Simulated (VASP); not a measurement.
Set up this calculation in VASP 6.6.1, as the native input.

* Task: single point
* Functional: PBE
* Potentials or basis: VASP PAW PBE potentials, release 64 (Ho_3, Sb, N), 4f in core
* Cutoff: 600 eV
* k mesh: 4 × 4 × 3
* Occupations: gaussian, width 0.2 eV
* Spin: no spin polarisation
* Dipole correction: no
* Further INCAR settings: ALGO = Normal; EDIFF = 1e-06; NBANDS = 24

The structure of Ho2Sb2N lies in POSCAR:

```
Ho2Sb2N
1.0
    2.9265320858     -2.9549114817      0.0000000000
    2.9265320858      2.9549114817      0.0000000000
    0.0000000000      0.0000000000      7.6376987149
Ho Sb N
2 2 1
Direct
    0.0000000000      0.5000000000      0.6288623690
    0.5000000000      0.0000000000      0.3711376310
    0.7581884196      0.2418115804      0.0000000000
    0.2418115804      0.7581884196      0.0000000000
    0.0000000000      0.0000000000      0.5000000000
```

The cell was generated, and may not be a known phase.

One way to write it, as run:

INCAR

```
SYSTEM = Ho2Sb2N
PREC = Accurate ; ENCUT = 600
EDIFF = 1E-6 ; ISMEAR = 0
SIGMA = 0.2 ; LREAL = .False.
LASPH = .True. ; NELM = 200
ALGO = Normal ; ISIF = 2
LWAVE = .False. ; LCHARG = .True.
GGA = PE ; LELF = .True.
LVHAR = .True. ; NBANDS = 24
GGA_COMPAT = .False. ; LMAXMIX = 6
```

KPOINTS

```
Automatic mesh
0
Gamma
  4 4 3
  0 0 0
```

Potentials or basis: VASP PAW PBE potentials, release 64 (Ho_3, Sb, N), 4f in core.

Launch:

```sh
$ cat potpaw_PBE.64/Ho_3/POTCAR potpaw_PBE.64/Sb/POTCAR potpaw_PBE.64/N/POTCAR > POTCAR
$ mpirun -np 1 vasp_std > vasp.out
```

It gave:

```json
{
 "Pressure": "0.3 GPa",
 "Largest force": "0.054 eV/Å",
 "Band gap on the k mesh": "zero (an odd number of electrons rules out a gap without spin polarisation)"
}
```

Caveat: the k points lie up to 0.38 Å⁻¹ apart, too coarse for converged energies and pressures of a metal; spin-orbit coupling is left out, which moves the levels of the heavy elements; the 4f electrons are frozen in the core, so they carry no moment and show no levels; the run has no spin polarisation.

Wall time 55 s on 1 thread of Intel(R) Xeon(R) Platinum 8488C (Sapphire Rapids) (shared host), peak memory 0.29 GiB.
